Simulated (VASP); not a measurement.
# Si2Sn (Fm-3m) in VASP: relaxation of cell and atoms with PBE

Aim: the relaxation of cell and atoms of Si2Sn with PBE.

All numbers are computed with VASP 6.6.1; they aren't measurements. Logs are shortened: lines on timing, memory, paths and dates and some standing lists are left out, and cuts for length are marked.

### 1 The cell of the first run

Symmetry: Fm-3m, No. 225, cubic system. The conventional cell has a = 6.078 Å, b = 6.078 Å, c = 6.078 Å, α = 90.00°, β = 90.00°, γ = 90.00°. Within 3.5 Å of Si (site symmetry -43m) lie 4 Sn at 2.63 Å and 6 Si at 3.04 Å. Sn (site symmetry m-3m) has 8 Si at 2.63 Å within 3.5 Å.

The cell was generated, and may not be a known phase.

### 2 Relaxation of cell and atoms, PBE

INCAR reads:

```
SYSTEM = Si2Sn
ALGO = Normal
EDIFF = 1E-7
EDIFFG = -0.08
ENCUT = 500
GGA = PE
GGA_COMPAT = .False.
IBRION = 2
ISIF = 3
ISMEAR = 0
LASPH = .True.
LCHARG = .False.
LREAL = .False.
LWAVE = .False.
NELM = 120
NELMIN = 4
NSW = 36
PREC = Accurate
SIGMA = 0.2
```

KPOINTS reads:

```
k-points
0
Gamma
  6 6 6
  0 0 0
```

POSCAR reads:

```
Si2Sn
1.0
    0.0000000000      3.0388913400      3.0388913400
    3.0388913400      0.0000000000      3.0388913400
    3.0388913400      3.0388913400      0.0000000000
Si Sn
2 1
Direct
    0.2500000000      0.2500000000      0.2500000000
    0.7500000000      0.7500000000      0.7500000000
    0.0000000000      0.0000000000      0.0000000000
```

Potentials or basis: VASP PAW PBE potentials, release 64 (Si, Sn_d).

Run with:

```
$ cat potpaw_PBE.64/Si/POTCAR potpaw_PBE.64/Sn_d/POTCAR > POTCAR
$ mpirun -np 1 vasp_std > vasp.out
```

OUTCAR:

```text
SYSTEM = Si2Sn
   EDIFF = 1E-7
   EDIFFG = -0.08
   ENCUT = 500
   GGA = PE
   IBRION = 2
   ISIF = 3
   ISMEAR = 0
   LASPH = .True.
   LREAL = .False.
   NELM = 120
   NELMIN = 4
   NSW = 36
   PREC = Accurate

 ion  position               nearest neighbor table
   1  0.250  0.250  0.250-   3 2.63   3 2.63   3 2.63   3 2.63   2 3.04   2 3.04   2 3.04   2 3.04
                             2 3.04   2 3.04
   2  0.750  0.750  0.750-   3 2.63   3 2.63   3 2.63   3 2.63   1 3.04   1 3.04   1 3.04   1 3.04
                             1 3.04   1 3.04
   3  0.000  0.000  0.000-   1 2.63   2 2.63   2 2.63   2 2.63   2 2.63   1 2.63   1 2.63   1 2.63

  LATTYP: Found a face centered cubic cell.
 ALAT       =     6.0777826800

  Lattice vectors:

 A1 = (   0.0000000000,   3.0388913400,   3.0388913400)
 A2 = (   3.0388913400,   0.0000000000,   3.0388913400)
 A3 = (   3.0388913400,   3.0388913400,   0.0000000000)

Analysis of symmetry for initial positions (statically):
=====================================================================
 Subroutine PRICEL returns:
 Original cell was already a primitive cell.

 Routine SETGRP: Setting up the symmetry group for a
 face centered cubic supercell.

 Subroutine GETGRP returns: Found 48 space group operations
 (whereof 48 operations were pure point group operations)
 out of a pool of 48 trial point group operations.

The static configuration has the point symmetry O_h .

Analysis of symmetry for dynamics (positions and initial velocities):
=====================================================================
 Subroutine PRICEL returns:
 Original cell was already a primitive cell.

 Routine SETGRP: Setting up the symmetry group for a
 face centered cubic supercell.

 Subroutine GETGRP returns: Found 48 space group operations
 (whereof 48 operations were pure point group operations)
 out of a pool of 48 trial point group operations.

The dynamic configuration has the point symmetry O_h .

 Subroutine INISYM returns: Found 48 space group operations
 (whereof 48 operations are pure point group operations),
 and found     1 'primitive' translations

----------------------------------------------------------------------------------------

                                     Primitive cell

  volume of cell :      56.1275

  direct lattice vectors                    reciprocal lattice vectors
     0.000000000  3.038891340  3.038891340    -0.164533688  0.164533688  0.164533688
     3.038891340  0.000000000  3.038891340     0.164533688 -0.164533688  0.164533688
     3.038891340  3.038891340  0.000000000     0.164533688  0.164533688 -0.164533688

  length of vectors
     4.297641348  4.297641348  4.297641348     0.284980707  0.284980707  0.284980707

  position of ions in fractional coordinates (direct lattice)
     0.250000000  0.250000000  0.250000000
     0.750000000  0.750000000  0.750000000
     0.000000000  0.000000000  0.000000000

  ion indices of the primitive-cell ions
   primitive index   ion index
                 1           1
                 2           2
                 3           3

----------------------------------------------------------------------------------------

 KPOINTS: k-points

Automatic generation of k-mesh.
 Grid dimensions read from file:
 generate k-points for:    6    6    6

 Generating k-lattice:

  Cartesian coordinates                     Fractional coordinates (reciprocal lattice)
    -0.027422281  0.027422281  0.027422281     0.166666667  0.000000000  0.000000000
     0.027422281 -0.027422281  0.027422281     0.000000000  0.166666667  0.000000000
     0.027422281  0.027422281 -0.027422281     0.000000000  0.000000000  0.166666667

  Length of vectors
     0.047496785  0.047496785  0.047496785

  Shift w.r.t. Gamma in fractional coordinates (k-lattice)
     0.000000000  0.000000000  0.000000000

 Subroutine IBZKPT returns following result:
 ===========================================

 Found     16 irreducible k-points:

 Following reciprocal coordinates:
            Coordinates               Weight
  0.000000  0.000000  0.000000      1.000000
  0.166667  0.000000  0.000000      8.000000
  0.333333  0.000000  0.000000      8.000000
  0.500000  0.000000  0.000000      4.000000
  0.166667  0.166667  0.000000      6.000000
  0.333333  0.166667  0.000000     24.000000
[... 8 lines left out ...]
 -0.333333  0.333333  0.166667     24.000000
 -0.333333  0.500000  0.166667     12.000000
   k-points           NKPTS =     16   k-points in BZ     NKDIM =     16   number of bands    NBANDS=     15
   number of dos      NEDOS =    301   number of ions     NIONS =      3
   total plane-waves  NPLWV =  32768
   dimension x,y,z NGX =    32 NGY =   32 NGZ =   32
   dimension x,y,z NGXF=    64 NGYF=   64 NGZF=   64
   ions per type =               2   1
   NGX,Y,Z   is equivalent  to a cutoff of  12.38, 12.38, 12.38 a.u.
   NGXF,Y,Z  is equivalent  to a cutoff of  24.76, 24.76, 24.76 a.u.
 SYSTEM =  Si2Sn
   PREC   = accura    normal or accurate (medium, high low for compatibility)
   ISTART =      0    job   : 0-new  1-cont  2-samecut
   ICHARG =      2    charge: 1-file 2-atom 10-const
   ISPIN  =      1    spin polarized calculation?
   LNONCOLLINEAR =      F non collinear calculations
   LSORBIT =      F    spin-orbit coupling
   LASPH  =      T    aspherical Exc in radial PAW
   ENCUT  =  500.0 eV  36.75 Ry    6.06 a.u.   7.84  7.84  7.84*2*pi/ulx,y,z
   NELM   =    120;   NELMIN=  4; NELMDL= -5     # of ELM steps
   EDIFF  = 0.1E-06   stopping-criterion for ELM
   LREAL  =      F    real-space projection
   EDIFFG = -.8E-01   stopping-criterion for IOM
   NSW    =     36    number of steps for IOM
   IBRION =      2    ionic relax: 0-MD 1-quasi-New 2-CG
   NFREE  =      1    steps in history (QN), initial steepest desc. (CG)
   ISIF   =      3    stress and relaxation
   ISYM   =      2    0-nonsym 1-usesym 2-fastsym
   POTIM  = 0.5000    time-step for ionic-motion
   TEBEG  =    0.0;   TEEND  =   0.0 temperature during run
   PSTRESS=    0.0 pullay stress
   NELECT =      22.0000    total number of electrons
   NUPDOWN=      -1.0000    fix difference up-down
   EMIN   =  10.00;   EMAX   =-10.00  energy-range for DOS
   EFERMI =   0.00;   METHOD = LEGACY
   ISMEAR =     0;   SIGMA  =   0.20  broadening in eV -4-tet -1-fermi 0-gaus
   EFERMI_NEDOS =   21; number of points for ismear=-14 and -15
   IALGO  =     38    algorithm
   IMIX   =      4    mixing-type and parameters
     AMIX     =   0.40;   BMIX     =  1.00
     AMIX_MAG =   1.60;   BMIX_MAG =  1.00
  volume/ion in A,a.u.               =      18.71       126.26
  Fermi-wavevector in a.u.,A,eV,Ry     =   1.198093  2.264068 19.530170  1.435427
  Thomas-Fermi vector in A             =   2.333991
   LORBIT       =      0    0 simple, 1 ext, 2 COOP (PROOUT), +10 PAW based schemes
   GGA     = PE    functional components
   LHFCALC =     F    Hartree Fock is set to
   AEXX    =    0.0000 exact exchange contribution
   IVDW    =     0    specifies the selected vdW correction
   LEPSILON=     F    determine dielectric tensor
   LRPA    =     F    only Hartree local field effects (RPA)
 conjugate gradient relaxation of ions
 non-spin polarized calculation
 Gauss-broadening in eV      SIGMA  =   0.20
  energy-cutoff  :      500.00
  volume of cell :       56.13
 maximum number of plane-waves:      1458
   NGX = 15   NGY = 15   NGZ = 15

--------------------------------------- Ionic step        1  -------------------------------------------

 number of electron      21.9999994 magnetization

 Free energy of the ion-electron system (eV)
  ---------------------------------------------------
  ext. energy  EPLUGINS =         0.00000000
  ---------------------------------------------------
  free energy    TOTEN  =       -11.64131113 eV

  energy without entropy =      -11.60750710  energy(sigma->0) =      -11.62440912

 E-fermi :   9.1248     XC(G=0): -10.6477

 val. band max:        9.0825590716   @ k =   0.1667   0.0000   0.0000
 cond. band min:       9.1718442190   @ k =   0.5000   0.0000   0.0000
 fundamental gap:      0.0892851475
 Fermi energy:         9.1248427804

 k-point     1 :       0.0000    0.0000    0.0000
  band No.  band energies     occupation
      1     -12.6271      2.00000
      2     -12.6271      2.00000
      3     -12.6271      2.00000
      4     -12.5337      2.00000
      5     -12.5337      2.00000
      6      -4.3063      2.00000
      7       5.7401      2.00000
      8       7.5413      2.00000
      9       7.5413      2.00000
     10       7.5413      2.00000
     11       8.0133      2.00000
     12       8.0133      2.00000
     13       8.0133      2.00000
     14      10.1919      0.00000
     15      12.2242      0.00000

 k-point     2 :       0.1667    0.0000    0.0000
  band No.  band energies     occupation
      1     -12.6279      2.00000
      2     -12.6229      2.00000
      3     -12.6229      2.00000
      4     -12.5334      2.00000
      5     -12.5334      2.00000
      6      -3.9821      2.00000
      7       3.9629      2.00000
      8       6.4137      2.00000
      9       6.7333      2.00000
     10       6.7333      2.00000
     11       8.7122      1.99647
     12       8.7122      1.99647
     13       9.0826      1.23505
     14      11.7189      0.00000
     15      11.7189      0.00000
[... 300 lines left out ...]
 VOLUME and BASIS-vectors are now :
 -----------------------------------------------------------------------------
  energy-cutoff  :      500.00
  volume of cell :       78.17
      direct lattice vectors                 reciprocal lattice vectors
     0.000000000  3.393659655  3.393659655    -0.147333572  0.147333572  0.147333572
     3.393659655  0.000000000  3.393659655     0.147333572 -0.147333572  0.147333572
     3.393659655  3.393659655  0.000000000     0.147333572  0.147333572 -0.147333572

 POSITION                                       TOTAL-FORCE (eV/Angst)
 -----------------------------------------------------------------------------------
      1.69683      1.69683      1.69683        -0.000000     -0.000000     -0.000000
      5.09049      5.09049      5.09049         0.000000      0.000000     -0.000000
      6.78732      3.39366      3.39366        -0.000000      0.000000      0.000000
 -----------------------------------------------------------------------------------
    total drift:                                0.000000      0.000000      0.000000

  FREE ENERGIE OF THE ION-ELECTRON SYSTEM (eV)
  ---------------------------------------------------
  free  energy   TOTEN  =       -12.3336791300 eV

  energy  without entropy=      -12.2895963126  energy(sigma->0) =      -12.31163772

--------------------------------------- Ionic step        3  -------------------------------------------

 number of electron      22.0000014 magnetization

 Free energy of the ion-electron system (eV)
  ---------------------------------------------------
  ext. energy  EPLUGINS =         0.00000000
  ---------------------------------------------------
  free energy    TOTEN  =       -12.42899802 eV

  energy without entropy =      -12.38305589  energy(sigma->0) =      -12.40602695

 E-fermi :   6.3519     XC(G=0):  -9.6344

 val. band max:        6.1541682007   @ k =   0.5000   0.0000   0.0000
 cond. band min:       6.4003828005   @ k =   0.5000   0.3333   0.0000
 fundamental gap:      0.2462145998
 Fermi energy:         6.3519415104

 k-point     1 :       0.0000    0.0000    0.0000
  band No.  band energies     occupation
      1     -15.0430      2.00000
      2     -15.0430      2.00000
      3     -15.0430      2.00000
      4     -15.0037      2.00000
      5     -15.0037      2.00000
      6      -5.1913      2.00000
      7       2.2055      2.00000
      8       5.1682      2.00000
      9       5.1682      2.00000
     10       5.1682      2.00000
     11       5.5469      2.00000
     12       5.6453      2.00000
     13       5.6453      2.00000
     14       5.6453      2.00000
     15       9.3937      0.00000

 k-point     2 :       0.1667    0.0000    0.0000
  band No.  band energies     occupation
      1     -15.0433      2.00000
      2     -15.0414      2.00000
      3     -15.0414      2.00000
      4     -15.0036      2.00000
      5     -15.0036      2.00000
      6      -4.9231      2.00000
      7       1.3430      2.00000
      8       3.3803      2.00000
      9       4.5665      2.00000
     10       4.5665      2.00000
     11       5.6898      2.00000
     12       6.1501      1.84659
     13       6.1501      1.84659
     14       8.4953      0.00000
     15       9.1419      0.00000
[... 263 lines left out ...]
 VOLUME and BASIS-vectors are now :
 -----------------------------------------------------------------------------
  energy-cutoff  :      500.00
  volume of cell :       70.91
      direct lattice vectors                 reciprocal lattice vectors
     0.000000000  3.285208792  3.285208792    -0.152197328  0.152197328  0.152197328
     3.285208792  0.000000000  3.285208792     0.152197328 -0.152197328  0.152197328
     3.285208792  3.285208792  0.000000000     0.152197328  0.152197328 -0.152197328

 POSITION                                       TOTAL-FORCE (eV/Angst)
 -----------------------------------------------------------------------------------
      1.64260      1.64260      1.64260         0.000000      0.000000      0.000000
      4.92781      4.92781      4.92781        -0.000000     -0.000000     -0.000000
      0.00000      0.00000      0.00000         0.000000     -0.000000     -0.000000
 -----------------------------------------------------------------------------------
    total drift:                                0.000000     -0.000000      0.000000

  FREE ENERGIE OF THE ION-ELECTRON SYSTEM (eV)
  ---------------------------------------------------
  free  energy   TOTEN  =       -12.4289980165 eV

  energy  without entropy=      -12.3830558857  energy(sigma->0) =      -12.40602695

 reached required accuracy - stopping structural energy minimisation
```

It took 40 s on 1 thread of Intel Xeon 8481C, shared host; peak memory 0.18 GiB.

Results:

```yaml
Free_energy: -12.4290 eV
Relaxed_volume: 23.64 Å³/atom
Relaxed_cell: a = 4.646 Å, b = 4.646 Å, c = 4.646 Å, α = 60.00°, β = 60.00°, γ = 60.00°
Space_group_after_relaxing_to_0.1_Å: Fm-3m (No. 225)
Energy_gained_by_relaxing: 262.6 meV/atom
Ionic_steps: 3
Pressure_after_relaxing: 0.2 GPa
Band_gap_on_the_k_mesh: zero (bands 11 and 12 overlap by 1.49 eV)
```

The path:
```tsv
step	energy change (eV)	largest force (eV/Å)	pressure (GPa)	volume (Å³)
1	0.0000	0.0000	20.72	56.13
2	-0.6924	0.0000	-4.07	78.17
3	-0.7877	0.0000	0.24	70.91
```

Final structure:
```xyz
3
Lattice="0.0000 3.2852 3.2852 3.2852 0.0000 3.2852 3.2852 3.2852 0.0000" Properties=species:S:1:pos:R:3 pbc="T T T"
Si    1.6426    1.6426    1.6426
Si    4.9278    4.9278    4.9278
Sn    0.0000    0.0000    0.0000
```

Levels at points of the mesh, in eV from the Fermi level:
| k point | band 9 | band 10 | band 11 | band 12 | band 13 | band 14 |
| --- | --- | --- | --- | --- | --- | --- |
| (0.00, 0.00, 0.00) | -1.18 | -1.18 | -0.81 | -0.71 | -0.71 | -0.71 |
| (0.50, 0.00, 0.00) | -2.44 | -2.44 | -0.47 | -0.47 | -0.20 | 4.19 |
| (0.50, 0.50, 0.00) | -4.06 | -4.06 | -0.81 | 3.48 | 3.48 | 4.48 |

Caveat: the volume moved by over 15 % at a fixed basis, so the end points are rough; spin-orbit coupling is left out, which moves the levels of the heavy elements.

The gap in the log of VASP goes by the Fermi energy; the results here count the filled bands.